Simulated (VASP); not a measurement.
# SiTe3 (P6_3/mmc) in VASP: single point with PBE

Aim: the single point of SiTe3 with PBE.

All numbers are computed with VASP 6.6.1; they aren't measurements. Logs are shortened: lines on timing, memory, paths and dates and some standing lists are left out, and cuts for length are marked.

## 1. The cell of the first run

Symmetry: P6_3/mmc, No. 194, hexagonal system. Conventional cell: a = 8.399 Å, b = 8.399 Å, c = 3.801 Å, α = 90.00°, β = 90.00°, γ = 120.00°. Si (site symmetry -6m2) has 6 Te at 2.82 Å and 2 Si at 3.80 Å within 3.9 Å. Te (site symmetry mm2) has 2 Si at 2.82 Å and 8 Te at 3.36 to 3.80 Å within 3.9 Å.

## 2. Single point, PBE

Contents of INCAR:

```
SYSTEM = SiTe3
PREC = Accurate ; ENCUT = 500
EDIFF = 1E-6 ; ISMEAR = 0
SIGMA = 0.1 ; LREAL = .False.
LASPH = .True. ; NELM = 120
ALGO = Normal ; ISIF = 2
LWAVE = .False. ; LCHARG = .True.
GGA = PE ; LELF = .True.
LVHAR = .True. ; NBANDS = 32
GGA_COMPAT = .False.
```

Contents of KPOINTS:

```
regular mesh
0
Gamma
  6 6 8
  0 0 0
```

Contents of POSCAR:

```
SiTe3
1.0
    8.3988282836      0.0000000000      0.0000000000
   -4.1994141418      7.2735986556      0.0000000000
    0.0000000000      0.0000000000      3.8013595632
Si Te
2 6
Direct
    0.3333333333      0.6666666667      0.2500000000
    0.6666666667      0.3333333333      0.7500000000
    0.8098882975      0.6197765950      0.2500000000
    0.1901117025      0.8098882975      0.7500000000
    0.3802234050      0.1901117025      0.2500000000
    0.1901117025      0.3802234050      0.7500000000
    0.8098882975      0.1901117025      0.2500000000
    0.6197765950      0.8098882975      0.7500000000
```

Potentials or basis: VASP PAW PBE potentials, release 64 (Si, Te).

Started as:

```sh
cat potpaw_PBE.64/Si/POTCAR potpaw_PBE.64/Te/POTCAR > POTCAR
mpirun -np 1 vasp_std > vasp.out
```

OUTCAR:

```text
SYSTEM = SiTe3
   PREC = Accurate
   ENCUT = 500
   EDIFF = 1E-6
   ISMEAR = 0
   LREAL = .False.
   LASPH = .True.
   NELM = 120
   ISIF = 2
   GGA = PE

 ion  position               nearest neighbor table
   1  0.333  0.667  0.250-   4 2.82   4 2.82   6 2.82   6 2.82   8 2.82   8 2.82
   2  0.667  0.333  0.750-   7 2.82   7 2.82   3 2.82   3 2.82   5 2.82   5 2.82
   3  0.810  0.620  0.250-   2 2.82   2 2.82   4 3.36   4 3.36   8 3.36   8 3.36   5 3.61   7 3.61

   4  0.190  0.810  0.750-   1 2.82   1 2.82   5 3.36   5 3.36   3 3.36   3 3.36   6 3.61   8 3.61

   5  0.380  0.190  0.250-   2 2.82   2 2.82   4 3.36   4 3.36   6 3.36   6 3.36   3 3.61   7 3.61

   6  0.190  0.380  0.750-   1 2.82   1 2.82   7 3.36   7 3.36   5 3.36   5 3.36   8 3.61   4 3.61

   7  0.810  0.190  0.250-   2 2.82   2 2.82   8 3.36   8 3.36   6 3.36   6 3.36   3 3.61   5 3.61

   8  0.620  0.810  0.750-   1 2.82   1 2.82   7 3.36   7 3.36   3 3.36   3 3.36   6 3.61   4 3.61

  LATTYP: Found a hexagonal cell.
 ALAT       =     8.3988282836
 C/A-ratio  =     0.4526059392

  Lattice vectors:

 A1 = (   8.3988282836,   0.0000000000,   0.0000000000)
 A2 = (  -4.1994141418,   7.2735986556,   0.0000000000)
 A3 = (   0.0000000000,   0.0000000000,   3.8013595632)

Analysis of symmetry for initial positions (statically):
=====================================================================
 Subroutine PRICEL returns:
 Original cell was already a primitive cell.

 Routine SETGRP: Setting up the symmetry group for a
 hexagonal supercell.

 Subroutine GETGRP returns: Found 24 space group operations
 (whereof 12 operations were pure point group operations)
 out of a pool of 24 trial point group operations.

The static configuration has the point symmetry D_3d.
 The point group associated with its full space group is D_6h.

Analysis of symmetry for dynamics (positions and initial velocities):
=====================================================================
 Subroutine PRICEL returns:
 Original cell was already a primitive cell.

 Routine SETGRP: Setting up the symmetry group for a
 hexagonal supercell.

 Subroutine GETGRP returns: Found 24 space group operations
 (whereof 12 operations were pure point group operations)
 out of a pool of 24 trial point group operations.

The dynamic configuration has the point symmetry D_3d.
 The point group associated with its full space group is D_6h.

 Subroutine INISYM returns: Found 24 space group operations
 (whereof 12 operations are pure point group operations),
 and found     1 'primitive' translations

[... 114 lines left out ...]
   POTIM  = 0.5000    time-step for ionic-motion
   TEBEG  =    0.0;   TEEND  =   0.0 temperature during run
   PSTRESS=    0.0 pullay stress
   NELECT =      44.0000    total number of electrons
   NUPDOWN=      -1.0000    fix difference up-down
   EMIN   =  10.00;   EMAX   =-10.00  energy-range for DOS
   EFERMI =   0.00;   METHOD = LEGACY
   ISMEAR =     0;   SIGMA  =   0.10  broadening in eV -4-tet -1-fermi 0-gaus
   EFERMI_NEDOS =   21; number of points for ismear=-14 and -15
   IALGO  =     38    algorithm
   IMIX   =      4    mixing-type and parameters
     AMIX     =   0.40;   BMIX     =  1.00
     AMIX_MAG =   1.60;   BMIX_MAG =  1.00
  volume/ion in A,a.u.               =      29.03       195.89
  Fermi-wavevector in a.u.,A,eV,Ry     =   0.940279  1.776870 12.029245  0.884125
  Thomas-Fermi vector in A             =   2.067675
   LORBIT       =      0    0 simple, 1 ext, 2 COOP (PROOUT), +10 PAW based schemes
   GGA     = PE    functional components
   LHFCALC =     F    Hartree Fock is set to
   AEXX    =    0.0000 exact exchange contribution
   IVDW    =     0    specifies the selected vdW correction
   LEPSILON=     F    determine dielectric tensor
   LRPA    =     F    only Hartree local field effects (RPA)
 non-spin polarized calculation
 Gauss-broadening in eV      SIGMA  =   0.10
  energy-cutoff  :      500.00
  volume of cell :      232.22
 maximum number of plane-waves:      5942
 NGX is ok and might be reduce to    64

 number of electron      44.0000000 magnetization

 Free energy of the ion-electron system (eV)
  ---------------------------------------------------
  ext. energy  EPLUGINS =         0.00000000
  ---------------------------------------------------
  free energy    TOTEN  =       -27.62061790 eV

  energy without entropy =      -27.59622887  energy(sigma->0) =      -27.60842338

 E-fermi :   6.5637     XC(G=0):  -9.3839

 val. band max:        6.5464018418   @ k =   0.3333   0.0000   0.3750
 cond. band min:       6.5787946270   @ k =   0.0000   0.0000   0.0000
 fundamental gap:      0.0323927852
 Fermi energy:         6.5637273165

 k-point     1 :       0.0000    0.0000    0.0000
  band No.  band energies     occupation
      1      -7.0482      2.00000
      2      -5.5134      2.00000
      3      -5.3945      2.00000
      4      -5.3945      2.00000
      5      -4.4815      2.00000
      6      -4.4815      2.00000
[... 829 lines left out ...]
     31       9.8237      0.00000
     32      11.2315      0.00000

 [... further k-points ...]

------------------------ aborting loop because EDIFF is reached ----------------------------------------

  FORCE on cell =-STRESS in cart. coord.  units (eV):
  Direction    XX          YY          ZZ          XY          YZ          ZX
  --------------------------------------------------------------------------------------
  -------------------------------------------------------------------------------------
  Total       -0.0138454     -0.0138454      0.0139730      0.0000000     -0.0000000      0.0000000
  in kB       -0.0955235     -0.0955235      0.0964035      0.0000000     -0.0000000      0.0000000
  external PRESSURE =      -0.0315478 kB  Pullay stress =       0.0000000 kB

 VOLUME and BASIS-vectors are now :
 -----------------------------------------------------------------------------
  energy-cutoff  :      500.00
  volume of cell :      232.22
      direct lattice vectors                 reciprocal lattice vectors
     8.398828284  0.000000000  0.000000000     0.119064227  0.068741764  0.000000000
    -4.199414142  7.273598656  0.000000000     0.000000000  0.137483527  0.000000000
     0.000000000  0.000000000  3.801359563     0.000000000  0.000000000  0.263063776

 POSITION                                       TOTAL-FORCE (eV/Angst)
 -----------------------------------------------------------------------------------
     -0.00000      4.84907      0.95034         0.000000      0.000000     -0.000000
      4.19941      2.42453      2.85102        -0.000000      0.000000     -0.000000
      4.19941      4.50801      0.95034         0.000000      0.008973      0.000000
     -1.80434      5.89080      2.85102        -0.007771      0.004486     -0.000000
      2.39507      1.38280      0.95034        -0.007771     -0.004486      0.000000
     -0.00000      2.76559      2.85102        -0.000000     -0.008973     -0.000000
      6.00375      1.38280      0.95034         0.007771     -0.004486     -0.000000
      1.80434      5.89080      2.85102         0.007771      0.004486      0.000000
 -----------------------------------------------------------------------------------
    total drift:                               -0.000000      0.000000     -0.000000

  FREE ENERGIE OF THE ION-ELECTRON SYSTEM (eV)
  ---------------------------------------------------
  free  energy   TOTEN  =       -27.6206179030 eV

  energy  without entropy=      -27.5962288668  energy(sigma->0) =      -27.60842338
```

OSZICAR:

```text
N       E                     dE             d eps       ncg     rms          rms(c)
DAV:   1     0.187129943831E+03    0.18713E+03   -0.15951E+04  2240   0.109E+03
DAV:   2    -0.121071300194E+02   -0.19924E+03   -0.19110E+03  2840   0.165E+02
DAV:   3    -0.273378475337E+02   -0.15231E+02   -0.14838E+02  2832   0.476E+01
DAV:   4    -0.277298419471E+02   -0.39199E+00   -0.39086E+00  2744   0.866E+00
DAV:   5    -0.277399521413E+02   -0.10110E-01   -0.10108E-01  2896   0.148E+00    0.166E+01
DAV:   6    -0.276262779509E+02    0.11367E+00   -0.23273E-01  2512   0.208E+00    0.959E+00
DAV:   7    -0.276208834698E+02    0.53945E-02   -0.10947E-01  2768   0.128E+00    0.157E+00
DAV:   8    -0.276205344522E+02    0.34902E-03   -0.13644E-02  2528   0.506E-01    0.448E-01
DAV:   9    -0.276205663132E+02   -0.31861E-04   -0.19852E-03  2504   0.189E-01    0.108E-01
DAV:  10    -0.276205876458E+02   -0.21333E-04   -0.19208E-04  2688   0.651E-02    0.366E-02
DAV:  11    -0.276206139680E+02   -0.26322E-04   -0.75038E-05  2728   0.358E-02    0.231E-02
DAV:  12    -0.276206163302E+02   -0.23622E-05   -0.11116E-05  2560   0.145E-02    0.744E-03
DAV:  13    -0.276206178177E+02   -0.14875E-05   -0.42417E-06  2360   0.800E-03    0.527E-03
DAV:  14    -0.276206179030E+02   -0.85331E-07   -0.20097E-07  1560   0.186E-03
   1 F= -.27620618E+02 E0= -.27608423E+02  d E =-.243890E-01
```

Run time: 5.4 min. Hardware: 1 thread of AMD EPYC (Zen 3), shared host; peak memory 0.41 GiB.

Results:

| Item | Value |
| --- | --- |
| Free energy | -27.6206 eV |
| Pressure | 0.0 GPa |
| Largest force | 0.009 eV/Å |
| Band gap on the k mesh | zero (bands 22 and 23 overlap by 1.21 eV) |

Forces in eV/Å, atoms in the order of the input:
```
Si   0.000  0.000  0.000
Si   0.000  0.000  0.000
Te   0.000  0.009  0.000
Te  -0.008  0.004  0.000
Te  -0.008 -0.004  0.000
Te   0.000 -0.009  0.000
Te   0.008 -0.004  0.000
Te   0.008  0.004  0.000
```

Levels at points of the mesh, in eV from the Fermi level:
| k point | band 20 | band 21 | band 22 | band 23 | band 24 | band 25 |
| --- | --- | --- | --- | --- | --- | --- |
| (0.00, 0.00, 0.00) | -0.97 | 0.02 | 0.02 | 0.26 | 0.26 | 0.56 |
| (0.50, 0.00, 0.00) | -0.86 | 0.19 | 0.34 | 0.42 | 0.45 | 0.59 |
| (0.00, 0.00, 0.50) | -1.14 | -0.59 | -0.59 | -0.59 | -0.59 | -0.11 |
| (0.50, 0.00, 0.50) | -2.02 | -0.98 | -0.98 | -0.44 | -0.44 | 1.23 |

Caveat: spin-orbit coupling is left out, which moves the levels of the heavy elements.

The gap in the log of VASP goes by the Fermi energy; the results here count the filled bands.